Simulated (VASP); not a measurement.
Runs of VASP 6.6.1 on K. The structure is that of space group P6_3/mmc (No. 194), or close to it. The cells are those of the table. This isn't the form of K at room conditions, which is bcc.

```csv
task,cell,k mesh,cutoff (eV),gap on the mesh (eV),pressure (GPa)
single point,"a = 3.460, b = 3.460, c = 11.303 Å, angles 90.0, 90.0, 120.0°, 4 atoms",6 × 6 × 2,520,none,(a)
single point,"a = 4.726, b = 4.726, c = 15.265 Å, angles 90.0, 90.0, 120.0°, 4 atoms",12 × 12 × 4,520,none,0.0
relaxation of cell and atoms,"relaxed from a = 3.460, b = 3.460, c = 11.303 Å, angles 90.0, 90.0, 120.0°, 4 atoms",6 × 6 × 2,600,none,0.0
single point,"a = 4.674, b = 4.674, c = 14.909 Å, angles 90.0, 90.0, 120.0°, 4 atoms",6 × 6 × 2,520,none,0.2
```

Alike in all rows: level PBE; potentials or basis VASP PAW PBE potentials, release 64 (K_sv); no spin polarisation; smearing gaussian 0.1 eV.

**Question.** Estimate the missing entries.

**Answer.** (a) 16.9.

Caveats: the cell stands under pressure (at least some runs).

A gap of «none» marks levels without a gap at the run's occupations.

Wall times with 4 atoms in the input: PBE single point (3 runs), 51 s to 5.8 min each; PBE cell relaxation, 3.3 min. They ran on one MPI rank of AMD EPYC 9R45 (Zen 5). Launch command: `mpirun -np 1 vasp_std > vasp.out`. This isn't a like-for-like benchmark. The hosts were shared, so the times are rough.
